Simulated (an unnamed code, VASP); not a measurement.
AgCl: VASP beside the unnamed code

```xyz
2
Lattice="3.4454 0.0000 0.0000 0.0000 3.4454 0.0000 0.0000 0.0000 3.4454" Properties=species:S:1:pos:R:3 pbc="T T T"
Ag    0.0000    0.0000    0.0000
Cl    1.7227    1.7227    1.7227
```

Change from the starting cell: volume scaled by 1.01, PAW files.

Alike in both runs: task electric field gradients; functional PBEsol; k mesh 9 × 9 × 9; occupations fermi-dirac, width 0.01 eV; no spin polarisation.

```csv
,VASP,unnamed code
version,VASP 6.6.1,unnamed code
potentials or method,"VASP PAW PBE potentials, release 64 (Ag, Cl)","PAW with the unnamed code's default frozen-core files, scalar-relativistic"
plane-wave cutoff (eV),520,420
valence electrons in the cell,18,26
```

```csv
,VASP,unnamed code,unnamed code less VASP
gap on the k mesh at the Fermi level (eV),0.44,0.44,0.000
pressure (GPa),-5.1,-5.0,+0.09
```

VASP's potentials were made for PBE, not for PBEsol. With one functional, cell and mesh, what is left measures potentials, basis and numerics. VASP's potentials hold 18 valence electrons a cell and the unnamed code's 26, so a difference there can come from the potentials and not from the codes.

Cost of the runs:

- unnamed code: 2.5 s of wall time on 1 thread of an Arm Neoverse V2, started by `dft run input.yaml --threads 1 --pin off --max-ram 3072MiB --backend cpu --events-out ev --progress --plain --runs-dir out`.

Each run was timed once on a shared host, so it is rough. A time includes anything else that the run computed. The unnamed code was a development build. These times show the scale of the cost.
